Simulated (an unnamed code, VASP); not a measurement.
**One calculation of Co, two programs**

POSCAR

```
Co
1.0
    2.4271453599      0.0000000000      0.0000000000
   -1.2135726799      2.1019695403      0.0000000000
    0.0000000000      0.0000000000      3.9126468420
Co
2
Direct
    0.3333333333      0.6666666667      0.2500000000
    0.6666666667      0.3333333333      0.7500000000
```

INCAR.step1

```
ALGO = Normal ; EDIFF = 1E-4
ENCUT = 520 ; GGA = PE
ISMEAR = 0 ; LASPH = T
LCHARG = F ; LREAL = F
LWAVE = T ; NBANDS = 16
NELM = 80 ; PREC = Accurate
SIGMA = 1.0
```

Contents of INCAR.step2:

```
ALGO = Normal ; EDIFF = 1E-6
ENCUT = 520 ; ISIF = 2
ISMEAR = 0 ; ISTART = 1
LASPH = T ; LCHARG = F
LMIXTAU = T ; LREAL = F
LWAVE = F ; METAGGA = R2SCAN
NBANDS = 16 ; NELM = 80
PREC = Accurate ; SIGMA = 1.0
```

KPOINTS

```
k-points
0
Gamma
  15 15 8
```

Input for the unnamed code:

```yaml
crystal:
  lattice:
    - [2.4271453599, 0.0, 0.0]
    - [-1.2135726799, 2.1019695403, 0.0]
    - [0.0, 0.0, 3.912646842]
  atoms:
    - { symbol: Co, position: [0.3333333333, 0.6666666667, 0.25] }
    - { symbol: Co, position: [0.6666666667, 0.3333333333, 0.75] }
hamiltonian:
  xc: r2scan
  pseudopotentials:
    kind: paw
    paw:
      Co: "pseudopotentials/Co.paw"
basis:
  ecutwfc: 500
  fft_grid_basis: typed
kpoints:
  mp_grid: { grid: [15, 15, 8], shift: [0, 0, 0] }
magnetization:
  spin_polarized: false
scf:
  occupations: { method: gaussian, width: 1.0 }
  lower_state_search: "off"
output:
  stress: true
```

Alike in both runs: task single point; functional r2SCAN; k mesh 15 × 15 × 8; occupations gaussian, width 1 eV; no spin polarisation.

|  | VASP | unnamed code |
| --- | --- | --- |
| version | VASP 6.6.1 | unnamed code |
| potentials or method | VASP PAW PBE potentials, release 64 (Co) | plane waves (500 eV) with PAW, scalar-relativistic |
| plane-wave cutoff (eV) | 520 | 500 |
| valence electrons in the cell | 18 | 34 |

|  | VASP | unnamed code | unnamed code less VASP |
| --- | --- | --- | --- |
| pressure (GPa) | 7.9 | 7.5 | -0.32 |
| traceless stress, the component that is largest in VASP (GPa) | 0.34 | 0.35 | +0.015 |

VASP's potentials were made for PBE, not for r2SCAN. VASP's potentials hold 18 valence electrons a cell and the unnamed code's 34, so a difference there can come from the potentials and not from the codes.

Time and hardware:

- unnamed code: 2.4 s of wall time on 2 threads of an AMD EPYC 9R14 (Zen 4), started by `dft run input.yaml --threads 2 --pin off --max-ram 5120MiB --backend cpu --events-out ev --progress --plain --runs-dir out`.

Each time is that of a single run on a shared host, so it is rough. A time includes anything else that the run computed. The unnamed code was a development build.
